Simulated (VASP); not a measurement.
# Al3Si2F (P-3m1) in VASP: relaxation of cell and atoms with PBE

Aim: the relaxation of cell and atoms of Al3Si2F with PBE.

All numbers are computed with VASP 6.6.1; they aren't measurements. Logs are shortened: lines on timing, memory, paths and dates and some standing lists are left out, and cuts for length are marked.

### 1 The cell of the first run

It takes space group P-3m1 (No. 164, trigonal). The conventional cell has a = 3.415 Å, b = 3.415 Å, c = 8.370 Å, α = 90.00°, β = 90.00°, γ = 120.00°. Al (site symmetry 3m) has 3 Si at 2.41 Å and 3 F at 2.42 Å within 3.2 Å. Al (site symmetry -3m) has 6 Si at 2.42 Å within 3.2 Å. Si (site symmetry 3m) has 6 Al at 2.41 to 2.42 Å within 3.2 Å. F (site symmetry -3m) has 6 Al at 2.42 Å within 3.2 Å.

### 2 Relaxation of cell and atoms, PBE

Contents of INCAR:

```
ALGO = Normal
EDIFF = 1E-7
EDIFFG = -0.08
ENCUT = 600
GGA = PE
GGA_COMPAT = False
IBRION = 2
ISIF = 3
ISMEAR = 0
LASPH = True
LCHARG = False
LREAL = False
LWAVE = False
NELM = 120
NELMIN = 4
NSW = 36
PREC = Accurate
SIGMA = 0.15
```

Contents of KPOINTS:

```
k-points
0
Gamma
  4 4 2
```

Contents of POSCAR:

```
Al3Si2F
1.0
    3.4150000000      0.0000000000      0.0000000000
   -1.7075000000      2.9574767500      0.0000000000
    0.0000000000      0.0000000000      8.3700000000
Al Si F
3 2 1
Direct
    0.3333333300      0.6666666700      0.1667000000
    0.6666666700      0.3333333300      0.8333000000
    0.0000000000      0.0000000000      0.5000000000
    0.6666666700      0.3333333300      0.3333000000
    0.3333333300      0.6666666700      0.6667000000
    0.0000000000      0.0000000000      0.0000000000
```

Potentials or basis: VASP PAW PBE potentials, release 64 (Al, Si, F).

Command:

```
$ cat potpaw_PBE.64/Al/POTCAR potpaw_PBE.64/Si/POTCAR potpaw_PBE.64/F/POTCAR > POTCAR
$ mpirun -np 1 vasp_std > vasp.out
```

OUTCAR:

```text
EDIFF = 1E-7
   EDIFFG = -0.08
   ENCUT = 600
   GGA = PE
   IBRION = 2
   ISIF = 3
   ISMEAR = 0
   LASPH = True
   LREAL = False
   NELM = 120
   NELMIN = 4
   NSW = 36
   PREC = Accurate

 ion  position               nearest neighbor table
   1  0.333  0.667  0.167-   4 2.41   4 2.41   4 2.41   6 2.42   6 2.42   6 2.42
   2  0.667  0.333  0.833-   5 2.41   5 2.41   5 2.41   6 2.42   6 2.42   6 2.42
   3  0.000  0.000  0.500-   4 2.42   5 2.42   5 2.42   4 2.42   4 2.42   5 2.42
   4  0.667  0.333  0.333-   1 2.41   1 2.41   1 2.41   3 2.42   3 2.42   3 2.42
   5  0.333  0.667  0.667-   2 2.41   2 2.41   2 2.41   3 2.42   3 2.42   3 2.42
   6  0.000  0.000  0.000-   1 2.42   2 2.42   1 2.42   2 2.42   2 2.42   1 2.42

  LATTYP: Found a hexagonal cell.
 ALAT       =     3.4150000000
 C/A-ratio  =     2.4509516837

  Lattice vectors:

 A1 = (   3.4150000000,   0.0000000000,   0.0000000000)
 A2 = (  -1.7075000000,   2.9574767500,   0.0000000000)
 A3 = (   0.0000000000,   0.0000000000,   8.3700000000)

Analysis of symmetry for initial positions (statically):
=====================================================================
 Subroutine PRICEL returns:
 Original cell was already a primitive cell.

 Routine SETGRP: Setting up the symmetry group for a
 hexagonal supercell.

 Subroutine GETGRP returns: Found 12 space group operations
 (whereof 12 operations were pure point group operations)
 out of a pool of 24 trial point group operations.

The static configuration has the point symmetry D_3d.

Analysis of symmetry for dynamics (positions and initial velocities):
=====================================================================
 Subroutine PRICEL returns:
 Original cell was already a primitive cell.

 Routine SETGRP: Setting up the symmetry group for a
 hexagonal supercell.

 Subroutine GETGRP returns: Found 12 space group operations
 (whereof 12 operations were pure point group operations)
 out of a pool of 24 trial point group operations.

The dynamic configuration has the point symmetry D_3d.

 Subroutine INISYM returns: Found 12 space group operations
 (whereof 12 operations are pure point group operations),
 and found     1 'primitive' translations

----------------------------------------------------------------------------------------

                                     Primitive cell

  volume of cell :      84.5352

  direct lattice vectors                    reciprocal lattice vectors
     3.415000000  0.000000000  0.000000000     0.292825769  0.169063037  0.000000000
    -1.707500000  2.957476750  0.000000000     0.000000000  0.338126073  0.000000000
     0.000000000  0.000000000  8.370000000     0.000000000  0.000000000  0.119474313

  length of vectors
     3.415000000  3.414999997  8.370000000     0.338126073  0.338126073  0.119474313

  position of ions in fractional coordinates (direct lattice)
     0.333333330  0.666666670  0.166700000
     0.666666670  0.333333330  0.833300000
     0.000000000  0.000000000  0.500000000
     0.666666670  0.333333330  0.333300000
     0.333333330  0.666666670  0.666700000
     0.000000000  0.000000000  0.000000000

  ion indices of the primitive-cell ions
   primitive index   ion index
                 1           1
                 2           2
                 3           3
                 4           4
                 5           5
                 6           6

----------------------------------------------------------------------------------------

 KPOINTS: k-points

Automatic generation of k-mesh.
 Grid dimensions read from file:
 generate k-points for:    4    4    2

 Generating k-lattice:

  Cartesian coordinates                     Fractional coordinates (reciprocal lattice)
     0.073206442  0.042265759  0.000000000     0.250000000  0.000000000  0.000000000
     0.000000000  0.084531518  0.000000000     0.000000000  0.250000000  0.000000000
     0.000000000  0.000000000  0.059737157     0.000000000  0.000000000  0.500000000

  Length of vectors
     0.084531518  0.084531518  0.059737157

  Shift w.r.t. Gamma in fractional coordinates (k-lattice)
     0.000000000  0.000000000  0.000000000

 Subroutine IBZKPT returns following result:
 ===========================================

 Found      8 irreducible k-points:

 Following reciprocal coordinates:
            Coordinates               Weight
  0.000000  0.000000  0.000000      1.000000
  0.250000  0.000000  0.000000      6.000000
  0.500000  0.000000  0.000000      3.000000
  0.250000  0.250000  0.000000      6.000000
  0.000000  0.000000  0.500000      1.000000
  0.250000  0.000000  0.500000      6.000000
  0.500000  0.000000  0.500000      3.000000
  0.250000  0.250000  0.500000      6.000000
   k-points           NKPTS =      8   k-points in BZ     NKDIM =      8   number of bands    NBANDS=     16
   number of dos      NEDOS =    301   number of ions     NIONS =      6
   total plane-waves  NPLWV =  54880
   dimension x,y,z NGX =    28 NGY =   28 NGZ =   70
   dimension x,y,z NGXF=    56 NGYF=   56 NGZF=  140
   ions per type =               3   2   1
   NGX,Y,Z   is equivalent  to a cutoff of  13.63, 13.63, 13.90 a.u.
   NGXF,Y,Z  is equivalent  to a cutoff of  27.26, 27.26, 27.81 a.u.
 SYSTEM =  unknown system
   PREC   = accura    normal or accurate (medium, high low for compatibility)
   ISTART =      0    job   : 0-new  1-cont  2-samecut
   ICHARG =      2    charge: 1-file 2-atom 10-const
   ISPIN  =      1    spin polarized calculation?
   LNONCOLLINEAR =      F non collinear calculations
   LSORBIT =      F    spin-orbit coupling
   LASPH  =      T    aspherical Exc in radial PAW
   ENCUT  =  600.0 eV  44.10 Ry    6.64 a.u.   6.82  6.82 16.72*2*pi/ulx,y,z
   NELM   =    120;   NELMIN=  4; NELMDL= -5     # of ELM steps
   EDIFF  = 0.1E-06   stopping-criterion for ELM
   LREAL  =      F    real-space projection
   EDIFFG = -.8E-01   stopping-criterion for IOM
   NSW    =     36    number of steps for IOM
   IBRION =      2    ionic relax: 0-MD 1-quasi-New 2-CG
   NFREE  =      1    steps in history (QN), initial steepest desc. (CG)
   ISIF   =      3    stress and relaxation
   ISYM   =      2    0-nonsym 1-usesym 2-fastsym
   POTIM  = 0.5000    time-step for ionic-motion
   TEBEG  =    0.0;   TEEND  =   0.0 temperature during run
   PSTRESS=    0.0 pullay stress
   NELECT =      24.0000    total number of electrons
   NUPDOWN=      -1.0000    fix difference up-down
   EMIN   =  10.00;   EMAX   =-10.00  energy-range for DOS
   EFERMI =   0.00;   METHOD = LEGACY
   ISMEAR =     0;   SIGMA  =   0.15  broadening in eV -4-tet -1-fermi 0-gaus
   EFERMI_NEDOS =   21; number of points for ismear=-14 and -15
   IALGO  =     38    algorithm
   IMIX   =      4    mixing-type and parameters
     AMIX     =   0.40;   BMIX     =  1.00
     AMIX_MAG =   1.60;   BMIX_MAG =  1.00
  volume/ion in A,a.u.               =      14.09        95.08
  Fermi-wavevector in a.u.,A,eV,Ry     =   1.075968  2.033285 15.751566  1.157707
  Thomas-Fermi vector in A             =   2.211839
   LORBIT       =      0    0 simple, 1 ext, 2 COOP (PROOUT), +10 PAW based schemes
   GGA     = PE    functional components
   LHFCALC =     F    Hartree Fock is set to
   AEXX    =    0.0000 exact exchange contribution
   IVDW    =     0    specifies the selected vdW correction
   LEPSILON=     F    determine dielectric tensor
   LRPA    =     F    only Hartree local field effects (RPA)
 conjugate gradient relaxation of ions
 non-spin polarized calculation
 Gauss-broadening in eV      SIGMA  =   0.15
  energy-cutoff  :      600.00
  volume of cell :       84.54
 maximum number of plane-waves:      2852
 NGX is ok and might be reduce to    28

--------------------------------------- Ionic step        1  -------------------------------------------

 number of electron      23.9999999 magnetization

 Free energy of the ion-electron system (eV)
  ---------------------------------------------------
  ext. energy  EPLUGINS =         0.00000000
  ---------------------------------------------------
  free energy    TOTEN  =       -23.89145654 eV

  energy without entropy =      -23.87044258  energy(sigma->0) =      -23.88094956

 E-fermi :   8.4608     XC(G=0): -10.5878

 val. band max:        8.3866165693   @ k =   0.5000   0.0000   0.5000
 cond. band min:       9.0328873622   @ k =   0.2500   0.2500   0.0000
 fundamental gap:      0.6462707929
 Fermi energy:         8.4607940143

 k-point     1 :       0.0000    0.0000    0.0000
  band No.  band energies     occupation
      1     -16.9292      2.00000
      2      -4.1499      2.00000
      3      -2.7375      2.00000
      4       1.0709      2.00000
      5       1.1603      2.00000
      6       1.7975      2.00000
[... 8 lines left out ...]
     15      12.2036      0.00000
     16      13.4093      0.00000

 k-point     2 :       0.2500    0.0000    0.0000
  band No.  band energies     occupation
      1     -16.8601      2.00000
      2      -3.1684      2.00000
      3      -1.7834      2.00000
      4       0.4050      2.00000
      5       1.4159      2.00000
      6       1.6310      2.00000
[... 8 lines left out ...]
     15      10.6288      0.00000
     16      12.0738      0.00000
[... 414 lines left out ...]
 POSITION                                       TOTAL-FORCE (eV/Angst)
 -----------------------------------------------------------------------------------
     -0.00000      2.11282      1.30826        -0.000000      0.000000      0.089099
      1.82976      1.05641      7.36113         0.000000     -0.000000     -0.089099
      0.00000      0.00000      4.33470        -0.000000      0.000000      0.000000
      1.82976      1.05641      2.84707        -0.000000     -0.000000     -0.090959
     -0.00000      2.11282      5.82233         0.000000      0.000000      0.090959
      0.00000      0.00000      0.00000        -0.000000     -0.000000      0.000000
 -----------------------------------------------------------------------------------
    total drift:                                0.000000      0.000000      0.000000

  FREE ENERGIE OF THE ION-ELECTRON SYSTEM (eV)
  ---------------------------------------------------
  free  energy   TOTEN  =       -24.9737541509 eV

  energy  without entropy=      -24.9603789471  energy(sigma->0) =      -24.96706655

--------------------------------------- Ionic step        9  -------------------------------------------

 number of electron      23.9999993 magnetization

 Free energy of the ion-electron system (eV)
  ---------------------------------------------------
  ext. energy  EPLUGINS =         0.00000000
  ---------------------------------------------------
  free energy    TOTEN  =       -24.97614335 eV

  energy without entropy =      -24.96284417  energy(sigma->0) =      -24.96949376

 E-fermi :   6.5474     XC(G=0):  -9.9298

 val. band max:        6.5428425536   @ k =   0.5000   0.0000   0.5000
 cond. band min:       7.0433641497   @ k =   0.2500   0.2500   0.0000
 fundamental gap:      0.5005215960
 Fermi energy:         6.5473916563

 k-point     1 :       0.0000    0.0000    0.0000
  band No.  band energies     occupation
      1     -18.0387      2.00000
      2      -4.5485      2.00000
      3      -3.3203      2.00000
      4      -0.0628      2.00000
      5       0.2172      2.00000
      6       0.4146      2.00000
[... 8 lines left out ...]
     15      10.0164      0.00000
     16      10.8959      0.00000

 k-point     2 :       0.2500    0.0000    0.0000
  band No.  band energies     occupation
      1     -17.9998      2.00000
      2      -3.7321      2.00000
      3      -2.5219      2.00000
      4      -0.8082      2.00000
      5       0.2717      2.00000
      6       0.3684      2.00000
[... 8 lines left out ...]
     15       8.6188      0.00000
     16      10.1393      0.00000
[... 125 lines left out ...]
 VOLUME and BASIS-vectors are now :
 -----------------------------------------------------------------------------
  energy-cutoff  :      600.00
  volume of cell :      100.60
      direct lattice vectors                 reciprocal lattice vectors
     3.675901206  0.000000000  0.000000000     0.272042132  0.157063598 -0.000000000
    -1.837950603  3.183423822 -0.000000000    -0.000000000  0.314127196 -0.000000000
    -0.000000000  0.000000000  8.597059251    -0.000000000  0.000000000  0.116318845

 POSITION                                       TOTAL-FORCE (eV/Angst)
 -----------------------------------------------------------------------------------
     -0.00000      2.12228      1.29807         0.000000     -0.000000     -0.032723
      1.83795      1.06114      7.29899        -0.000000      0.000000      0.032723
     -0.00000      0.00000      4.29853        -0.000000      0.000000      0.000000
      1.83795      1.06114      2.81056        -0.000000      0.000000      0.016791
     -0.00000      2.12228      5.78649         0.000000     -0.000000     -0.016791
      0.00000      0.00000      0.00000        -0.000000     -0.000000      0.000000
 -----------------------------------------------------------------------------------
    total drift:                               -0.000000     -0.000000     -0.000000

  FREE ENERGIE OF THE ION-ELECTRON SYSTEM (eV)
  ---------------------------------------------------
  free  energy   TOTEN  =       -24.9761433483 eV

  energy  without entropy=      -24.9628441659  energy(sigma->0) =      -24.96949376

 reached required accuracy - stopping structural energy minimisation
```

Wall time 3 min (1 thread of Intel Xeon 8481C, shared host); peak memory 0.23 GiB.

What came out:

| Item | Value |
| --- | --- |
| Free energy | -24.9761 eV |
| Relaxed volume | 16.77 Å³/atom |
| Relaxed cell | a = 3.676 Å, b = 3.676 Å, c = 8.597 Å, α = 90.00°, β = 90.00°, γ = 120.00° |
| Space group after relaxing (to 0.1 Å) | P-3m1 (No. 164) |
| Energy gained by relaxing | 180.8 meV/atom |
| Ionic steps | 9 |
| Pressure after relaxing | 0.0 GPa |
| Largest force after relaxing | 0.033 eV/Å |
| Band gap on the k mesh | zero (bands 12 and 13 overlap by 2.06 eV) |

Forces on the atoms (eV/Å):
```
Al   0.000  0.000 -0.033
Al   0.000  0.000  0.033
Al   0.000  0.000  0.000
Si   0.000  0.000  0.017
Si   0.000  0.000 -0.017
F    0.000  0.000  0.000
```

Stress tensor (GPa, compression positive):
```
-0.12  0.00  0.00
 0.00 -0.12  0.00
 0.00  0.00  0.20
```

Step by step:
```
step  energy change (eV)  largest force (eV/Å)  pressure (GPa)  volume (Å³)
   1              0.0000                1.3109           21.28        84.54
   2             -0.9266                0.0434           -4.84       109.56
   3             -1.0493                0.2482           -0.16       101.92
   4             -1.0490                0.2332           -0.44       102.29
   5             -1.0568                0.1896           -0.40       102.06
   6             -1.0741                0.0934           -0.22       101.39
   7             -1.0796                0.1850            0.27       100.03
   8             -1.0823                0.0910            0.07       100.55
   9             -1.0847                0.0327           -0.02       100.60
```

Final structure:
```
Al Si F
1.0
     3.67590    0.00000    0.00000
    -1.83795    3.18342    0.00000
     0.00000    0.00000    8.59706
Al Si F
3 2 1
Direct
  0.33333 0.66667 0.15099
  0.66667 0.33333 0.84901
  0.00000 0.00000 0.50000
  0.66667 0.33333 0.32692
  0.33333 0.66667 0.67308
  0.00000 0.00000 0.00000
```

Levels at points of the mesh, in eV from the Fermi level:
```
           k point  band 10  band 11  band 12  band 13  band 14  band 15
(0.00, 0.00, 0.00)     1.05     1.05     1.40     1.40     3.47     3.47
(0.50, 0.00, 0.00)    -2.74    -1.27    -0.61    -0.10     0.93     1.72
(0.00, 0.00, 0.50)     1.13     1.13     1.32     1.32     3.13     3.13
(0.50, 0.00, 0.50)    -1.60    -1.32    -0.71    -0.65     0.00     1.56
```

Caveat: the k points lie up to 0.49 Å⁻¹ apart in the final cell, too coarse for converged energies and pressures of a metal; the volume moved by over 15 % at a fixed basis, so the end points are rough; the relaxation stopped at a loose force limit of 0.08 eV/Å, so its end isn't a converged minimum.

The gap in the log of VASP goes by the Fermi energy; the results here count the filled bands.